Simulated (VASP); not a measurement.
A run of VASP 6.6.1 is set up as follows.

INCAR

```
PREC = Accurate
ENCUT = 520
EDIFF = 1E-7
ISMEAR = 0
SIGMA = 0.1
LREAL = F
LASPH = T
NELM = 100
ALGO = Fast
ISIF = 2
LWAVE = F
LCHARG = F
GGA = PE
NBANDS = 52
```

The input KPOINTS:

```
Automatic mesh
0
Gamma
  3 3 4
```

File POSCAR:

```
NbPtS3
1.0
    6.3863463391      0.0000000000      0.0000000000
   -3.1931731696      5.5307381671      0.0000000000
    0.0000000000      0.0000000000      4.9830468065
Nb Pt S
2 2 6
Direct
    0.3333333333      0.6666666667      0.7500000000
    0.6666666667      0.3333333333      0.2500000000
    0.0000000000      0.0000000000      0.5000000000
    0.0000000000      0.0000000000      0.0000000000
    0.1909910197      0.3819820394      0.2500000000
    0.8090089803      0.1909910197      0.7500000000
    0.8090089803      0.6180179606      0.7500000000
    0.1909910197      0.8090089803      0.2500000000
    0.6180179606      0.8090089803      0.2500000000
    0.3819820394      0.1909910197      0.7500000000
```

Potentials or basis: VASP PAW PBE potentials, release 64 (Nb_sv, Pt, S).

Launch:

```sh
$ cat potpaw_PBE.64/Nb_sv/POTCAR potpaw_PBE.64/Pt/POTCAR potpaw_PBE.64/S/POTCAR > POTCAR
$ mpirun -np 1 vasp_std > vasp.out
```

**Question.** Predict the pressure.

**Answer.** -0.1 GPa.

**Question.** What does it give for the band gap on the k mesh?

**Answer.** Zero (bands 41 and 42 overlap by 0.56 eV).

**Question.** What does it give for the largest force?

**Answer.** 0.016 eV/Å.

Forces in eV/Å, atoms in the order of the input:
```
Nb   0.000  0.000  0.000
Nb   0.000  0.000  0.000
Pt   0.000  0.000  0.000
Pt   0.000  0.000  0.000
S    0.000 -0.016  0.000
S    0.013 -0.008  0.000
S    0.000  0.016  0.000
S   -0.013  0.008  0.000
S    0.013  0.008  0.000
S   -0.013 -0.008  0.000
```

Caveat: the k points lie up to 0.38 Å⁻¹ apart, too coarse for converged energies and pressures of a metal; spin-orbit coupling is left out, which moves the levels of the heavy elements.

Timing: the PBE single point behind this (10 atoms in its input) needed 16 min of wall time on one MPI rank of virtual AMD Turin. The host was shared with other jobs.
